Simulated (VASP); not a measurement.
# CdH2O2 (I4/mmm) in VASP: notebook

Runs on CdH2O2. Level: PBE. Tasks: single point, relaxation of cell and atoms.

Everything below comes from runs of VASP 6.6.1. Logs are shortened: lines on timing, memory, paths and dates and some standing lists are left out, and cuts for length are marked.

## Step 1: The cell of the first run

Symmetry: I4/mmm, No. 139, tetragonal system. Conventional cell: a = 2.812 Å, b = 2.812 Å, c = 9.348 Å, α = 90.00°, β = 90.00°, γ = 90.00°. Cd (site symmetry 4/mmm) has 10 O at 2.47 to 3.20 Å and 8 H at 2.73 Å and 4 Cd at 2.81 Å within 3.3 Å. H (site symmetry -4m2) has 4 O at 1.65 Å and 4 H at 1.99 Å within 2.2 Å. Within 2.2 Å of O (site symmetry 4mm) lie 4 H at 1.65 Å.

## Step 2: Single point, PBE

Input file INCAR:

```
SYSTEM = CdH2O2
ALGO = Normal ; EDIFF = 1E-6
ENCUT = 520 ; GGA = PE
ISIF = 2 ; ISMEAR = 0
LASPH = .TRUE. ; LCHARG = .FALSE.
LREAL = .FALSE. ; LWAVE = .FALSE.
NBANDS = 21 ; NELM = 60
PREC = Accurate ; SIGMA = 0.1
```

Input file KPOINTS:

```
k-points
0
G
  8 8 8
  0 0 0
```

Input file POSCAR:

```
CdH2O2
1.0
   -1.4061647890      1.4061647890      4.6740812833
    1.4061647890     -1.4061647890      4.6740812833
    1.4061647890      1.4061647890     -4.6740812833
Cd H O
1 2 2
Direct
    0.0000000000      0.0000000000      0.0000000000
    0.2500000000      0.7500000000      0.5000000000
    0.7500000000      0.2500000000      0.5000000000
    0.6574453598      0.6574453598      0.0000000000
    0.3425546402      0.3425546402      0.0000000000
```

Potentials or basis: VASP PAW PBE potentials, release 64 (Cd, H, O).

Launch:

```
cat potpaw_PBE.64/Cd/POTCAR potpaw_PBE.64/H/POTCAR potpaw_PBE.64/O/POTCAR > POTCAR
mpirun -np 1 vasp_std > vasp.out
```

OUTCAR:

```text
SYSTEM = CdH2O2
   EDIFF = 1E-6
   ENCUT = 520
   GGA = PE
   ISIF = 2
   ISMEAR = 0
   LASPH = .TRUE.
   LREAL = .FALSE.
   NELM = 60
   PREC = Accurate

 ion  position               nearest neighbor table
   1  0.000  0.000  0.000-   4 2.47   4 2.47   4 2.47   5 2.47   4 2.47   5 2.47   5 2.47   5 2.47

   2  0.250  0.750  0.500-
   3  0.750  0.250  0.500-
   4  0.657  0.657  0.000-   1 2.47   1 2.47   1 2.47   1 2.47
   5  0.343  0.343  0.000-   1 2.47   1 2.47   1 2.47   1 2.47

  LATTYP: Found a body centered tetragonal cell.
 ALAT       =     2.8123295780
 C/A-ratio  =     3.3239925504

  Lattice vectors:

 A1 = (  -1.4061647890,   1.4061647890,   4.6740812833)
 A2 = (   1.4061647890,  -1.4061647890,   4.6740812833)
 A3 = (   1.4061647890,   1.4061647890,  -4.6740812833)

Analysis of symmetry for initial positions (statically):
=====================================================================
 Subroutine PRICEL returns:
 Original cell was already a primitive cell.

 Routine SETGRP: Setting up the symmetry group for a
 body centered tetragonal supercell.

 Subroutine GETGRP returns: Found 16 space group operations
 (whereof 16 operations were pure point group operations)
 out of a pool of 16 trial point group operations.

The static configuration has the point symmetry D_4h.

Analysis of symmetry for dynamics (positions and initial velocities):
=====================================================================
 Subroutine PRICEL returns:
 Original cell was already a primitive cell.

 Routine SETGRP: Setting up the symmetry group for a
 body centered tetragonal supercell.

 Subroutine GETGRP returns: Found 16 space group operations
 (whereof 16 operations were pure point group operations)
 out of a pool of 16 trial point group operations.

The dynamic configuration has the point symmetry D_4h.

 Subroutine INISYM returns: Found 16 space group operations
 (whereof 16 operations are pure point group operations),
 and found     1 'primitive' translations

----------------------------------------------------------------------------------------

                                     Primitive cell

  volume of cell :      36.9682

  direct lattice vectors                    reciprocal lattice vectors
    -1.406164789  1.406164789  4.674081283     0.000000000  0.355577102  0.106972894
     1.406164789 -1.406164789  4.674081283     0.355577102  0.000000000  0.106972894
     1.406164789  1.406164789 -4.674081283     0.355577102  0.355577102  0.000000000

  length of vectors
     5.079530950  5.079530950  5.079530950     0.371319640  0.371319640  0.502861960

  position of ions in fractional coordinates (direct lattice)
     0.000000000  0.000000000  0.000000000
     0.250000000  0.750000000  0.500000000
     0.750000000  0.250000000  0.500000000
     0.657445360  0.657445360  0.000000000
     0.342554640  0.342554640  0.000000000

  ion indices of the primitive-cell ions
   primitive index   ion index
                 1           1
                 2           2
                 3           3
                 4           4
                 5           5

----------------------------------------------------------------------------------------

 KPOINTS: k-points

Automatic generation of k-mesh.
 Grid dimensions read from file:
 generate k-points for:    8    8    8

 Generating k-lattice:

  Cartesian coordinates                     Fractional coordinates (reciprocal lattice)
     0.000000000  0.044447138  0.013371612     0.125000000 -0.000000000  0.000000000
     0.044447138  0.000000000  0.013371612    -0.000000000  0.125000000  0.000000000
     0.044447138  0.044447138  0.000000000     0.000000000  0.000000000  0.125000000

  Length of vectors
     0.046414955  0.046414955  0.062857745

  Shift w.r.t. Gamma in fractional coordinates (k-lattice)
     0.000000000  0.000000000  0.000000000

 Subroutine IBZKPT returns following result:
 ===========================================

 Found     59 irreducible k-points:

 Following reciprocal coordinates:
            Coordinates               Weight
  0.000000  0.000000  0.000000      1.000000
  0.125000 -0.000000  0.000000      8.000000
  0.250000 -0.000000  0.000000      8.000000
  0.375000 -0.000000  0.000000      8.000000
  0.500000 -0.000000  0.000000      4.000000
  0.125000  0.125000  0.000000      8.000000
[... 16 lines left out ...]
  0.250000  0.125000  0.125000     16.000000
  0.375000  0.125000  0.125000      8.000000
 [... further k-points ...]
   k-points           NKPTS =     59   k-points in BZ     NKDIM =     59   number of bands    NBANDS=     21
   number of dos      NEDOS =    301   number of ions     NIONS =      5
   total plane-waves  NPLWV =  64000
   dimension x,y,z NGX =    40 NGY =   40 NGZ =   40
   dimension x,y,z NGXF=    80 NGYF=   80 NGZF=   80
   ions per type =               1   2   2
   NGX,Y,Z   is equivalent  to a cutoff of  13.09, 13.09, 13.09 a.u.
   NGXF,Y,Z  is equivalent  to a cutoff of  26.18, 26.18, 26.18 a.u.
 SYSTEM =  CdH2O2
   PREC   = accura    normal or accurate (medium, high low for compatibility)
   ISTART =      0    job   : 0-new  1-cont  2-samecut
   ICHARG =      2    charge: 1-file 2-atom 10-const
   ISPIN  =      1    spin polarized calculation?
   LNONCOLLINEAR =      F non collinear calculations
   LSORBIT =      F    spin-orbit coupling
   LASPH  =      T    aspherical Exc in radial PAW
   ENCUT  =  520.0 eV  38.22 Ry    6.18 a.u.   9.44  9.44  9.44*2*pi/ulx,y,z
   NELM   =     60;   NELMIN=  2; NELMDL= -5     # of ELM steps
   EDIFF  = 0.1E-05   stopping-criterion for ELM
   LREAL  =      F    real-space projection
   EDIFFG = 0.1E-04   stopping-criterion for IOM
   NSW    =      0    number of steps for IOM
   IBRION =     -1    ionic relax: 0-MD 1-quasi-New 2-CG
   NFREE  =      0    steps in history (QN), initial steepest desc. (CG)
   ISIF   =      2    stress and relaxation
   ISYM   =      2    0-nonsym 1-usesym 2-fastsym
   POTIM  = 0.5000    time-step for ionic-motion
   TEBEG  =    0.0;   TEEND  =   0.0 temperature during run
   PSTRESS=    0.0 pullay stress
   NELECT =      26.0000    total number of electrons
   NUPDOWN=      -1.0000    fix difference up-down
   EMIN   =  10.00;   EMAX   =-10.00  energy-range for DOS
   EFERMI =   0.00;   METHOD = LEGACY
   ISMEAR =     0;   SIGMA  =   0.10  broadening in eV -4-tet -1-fermi 0-gaus
   EFERMI_NEDOS =   21; number of points for ismear=-14 and -15
   IALGO  =     38    algorithm
   IMIX   =      4    mixing-type and parameters
     AMIX     =   0.40;   BMIX     =  1.00
     AMIX_MAG =   1.60;   BMIX_MAG =  1.00
  volume/ion in A,a.u.               =       7.39        49.89
  Fermi-wavevector in a.u.,A,eV,Ry     =   1.455872  2.751198 28.838390  2.119562
  Thomas-Fermi vector in A             =   2.572856
   LORBIT       =      0    0 simple, 1 ext, 2 COOP (PROOUT), +10 PAW based schemes
   GGA     = PE    functional components
   LHFCALC =     F    Hartree Fock is set to
   AEXX    =    0.0000 exact exchange contribution
   IVDW    =     0    specifies the selected vdW correction
   LEPSILON=     F    determine dielectric tensor
   LRPA    =     F    only Hartree local field effects (RPA)
 non-spin polarized calculation
 Gauss-broadening in eV      SIGMA  =   0.10
  energy-cutoff  :      520.00
  volume of cell :       36.97
 maximum number of plane-waves:      1014
 NGX is ok and might be reduce to    40
   NGX = 19   NGY = 19   NGZ = 19

 number of electron      26.0000002 magnetization

 Free energy of the ion-electron system (eV)
  ---------------------------------------------------
  ext. energy  EPLUGINS =         0.00000000
  ---------------------------------------------------
  free energy    TOTEN  =       -17.82401947 eV

  energy without entropy =      -17.82347701  energy(sigma->0) =      -17.82374824

 E-fermi :   2.8474     XC(G=0): -12.0756

 val. band max:        2.7864748747   @ k =   0.5000   0.5000   0.5000
 cond. band min:       3.3642602241   @ k =  -0.1250  -0.1250   0.1250
 fundamental gap:      0.5777853494
 Fermi energy:         2.8474428334

 k-point     1 :       0.0000    0.0000    0.0000
  band No.  band energies     occupation
      1     -16.1312      2.00000
      2     -13.6114      2.00000
      3      -5.9518      2.00000
      4      -5.8527      2.00000
      5      -4.3244      2.00000
      6      -4.3244      2.00000
[... 13 lines left out ...]
     20      19.0592      0.00000
     21      21.5868      0.00000

 k-point     2 :       0.1250   -0.0000    0.0000
  band No.  band energies     occupation
      1     -15.9595      2.00000
      2     -13.6189      2.00000
      3      -5.8232      2.00000
      4      -5.6645      2.00000
      5      -4.3815      2.00000
      6      -4.2873      2.00000
[... 13 lines left out ...]
     20      20.1699      0.00000
     21      21.5836      0.00000

 k-point     3 :       0.2500   -0.0000    0.0000
  band No.  band energies     occupation
      1     -15.4853      2.00000
      2     -13.6657      2.00000
      3      -5.6675      2.00000
      4      -5.1336      2.00000
      5      -4.4959      2.00000
      6      -4.2871      2.00000
[... 13 lines left out ...]
     20      19.8927      0.00000
     21      20.7969      0.00000

 k-point     4 :       0.3750   -0.0000    0.0000
  band No.  band energies     occupation
      1     -14.8391      2.00000
      2     -13.8316      2.00000
      3      -5.5926      2.00000
      4      -4.9352      2.00000
      5      -4.5329      2.00000
      6      -4.4661      2.00000
[... 13 lines left out ...]
     20      20.0084      0.00000
     21      20.0605      0.00000

 k-point     5 :       0.5000   -0.0000    0.0000
  band No.  band energies     occupation
      1     -14.2742      2.00000
      2     -14.1785      2.00000
      3      -5.6381      2.00000
      4      -4.9926      2.00000
      5      -4.6305      2.00000
      6      -4.4159      2.00000
[... 13 lines left out ...]
     20      19.6388      0.00000
     21      20.1712      0.00000

 k-point     6 :       0.1250    0.1250    0.0000
  band No.  band energies     occupation
      1     -15.7772      2.00000
      2     -13.6405      2.00000
      3      -5.6063      2.00000
      4      -5.5514      2.00000
      5      -4.4994      2.00000
      6      -4.2518      2.00000
[... 13 lines left out ...]
     20      21.0783      0.00000
     21      21.6337      0.00000

 k-point     7 :       0.2500    0.1250    0.0000
  band No.  band energies     occupation
      1     -15.3110      2.00000
      2     -13.6642      2.00000
      3      -5.4424      2.00000
      4      -5.0954      2.00000
      5      -4.6506      2.00000
      6      -4.3916      2.00000
[... 13 lines left out ...]
     20      20.6765      0.00000
     21      21.3436      0.00000
[... 291 lines left out ...]
      1     -14.0522      2.00000
      2     -13.3658      2.00000
      3      -5.5958      2.00000
      4      -5.5859      2.00000
      5      -4.9701      2.00000
      6      -4.2494      2.00000
[... 13 lines left out ...]
     20      18.8417      0.00000
     21      20.7182      0.00000

 k-point    21 :       0.5000    0.5000    0.0000
  band No.  band energies     occupation
      1     -13.6449      2.00000
      2     -13.3003      2.00000
      3      -5.8301      2.00000
      4      -5.4306      2.00000
      5      -5.2489      2.00000
      6      -4.1157      2.00000
[... 13 lines left out ...]
     20      18.2887      0.00000
     21      21.4955      0.00000

 k-point    22 :       0.1250    0.1250    0.1250
  band No.  band energies     occupation
      1     -14.9515      2.00000
      2     -13.5301      2.00000
      3      -5.2729      2.00000
      4      -5.0077      2.00000
      5      -4.8922      2.00000
      6      -4.4804      2.00000
[... 13 lines left out ...]
     20      20.2733      0.00000
     21      20.7976      0.00000

 k-point    23 :       0.2500    0.1250    0.1250
  band No.  band energies     occupation
      1     -14.3994      2.00000
      2     -13.5755      2.00000
      3      -5.3448      2.00000
      4      -5.0843      2.00000
      5      -4.6980      2.00000
      6      -4.6767      2.00000
[... 13 lines left out ...]
     20      19.8883      0.00000
     21      20.7545      0.00000

 k-point    24 :       0.3750    0.1250    0.1250
  band No.  band energies     occupation
      1     -13.9756      2.00000
      2     -13.7779      2.00000
      3      -5.3677      2.00000
      4      -4.9526      2.00000
      5      -4.8508      2.00000
      6      -4.6719      2.00000
[... 13 lines left out ...]
     20      19.7623      0.00000
     21      21.2192      0.00000

 [... further k-points ...]
[... 5 lines left out ...]
  --------------------------------------------------------------------------------------
  -------------------------------------------------------------------------------------
  Total        0.2622838      0.2622838      0.2297685      0.0000000      0.0000000      0.0000000
  in kB       11.3671975     11.3671975      9.9580041      0.0000000      0.0000000      0.0000000
  external PRESSURE =      10.8974663 kB  Pullay stress =       0.0000000 kB

 VOLUME and BASIS-vectors are now :
 -----------------------------------------------------------------------------
  energy-cutoff  :      520.00
  volume of cell :       36.97
      direct lattice vectors                 reciprocal lattice vectors
    -1.406164789  1.406164789  4.674081283     0.000000000  0.355577102  0.106972894
     1.406164789 -1.406164789  4.674081283     0.355577102  0.000000000  0.106972894
     1.406164789  1.406164789 -4.674081283     0.355577102  0.355577102  0.000000000

 POSITION                                       TOTAL-FORCE (eV/Angst)
 -----------------------------------------------------------------------------------
      0.00000      0.00000      0.00000        -0.000000     -0.000000      0.000000
      1.40616      0.00000      2.33704        -0.000000     -0.000000      0.000000
      0.00000      1.40616      2.33704        -0.000000     -0.000000      0.000000
      0.00000      0.00000      6.14591        -0.000000     -0.000000      0.092838
      0.00000      0.00000      3.20226         0.000000      0.000000     -0.092838
 -----------------------------------------------------------------------------------
    total drift:                               -0.000000     -0.000000      0.000000

  FREE ENERGIE OF THE ION-ELECTRON SYSTEM (eV)
  ---------------------------------------------------
  free  energy   TOTEN  =       -17.8240194733 eV

  energy  without entropy=      -17.8234770150  energy(sigma->0) =      -17.82374824
```

It used 250 s of CPU time on 1 thread of AMD EPYC 7R13 Processor (Zen 3), on a shared host.

Results:

- Free energy: -17.8240 eV
- Pressure: 1.1 GPa
- Largest force: 0.093 eV/Å
- Band gap on the k mesh: zero (band 13 reaches 2.79 eV, above the bottom of band 14 at 2.63 eV)

Forces on the atoms (eV/Å):
```
Cd   0.000  0.000  0.000
H    0.000  0.000  0.000
H    0.000  0.000  0.000
O    0.000  0.000  0.093
O    0.000  0.000 -0.093
```

Caveat: the k points lie up to 0.39 Å⁻¹ apart.

(Part 1 of 2 ends here.)
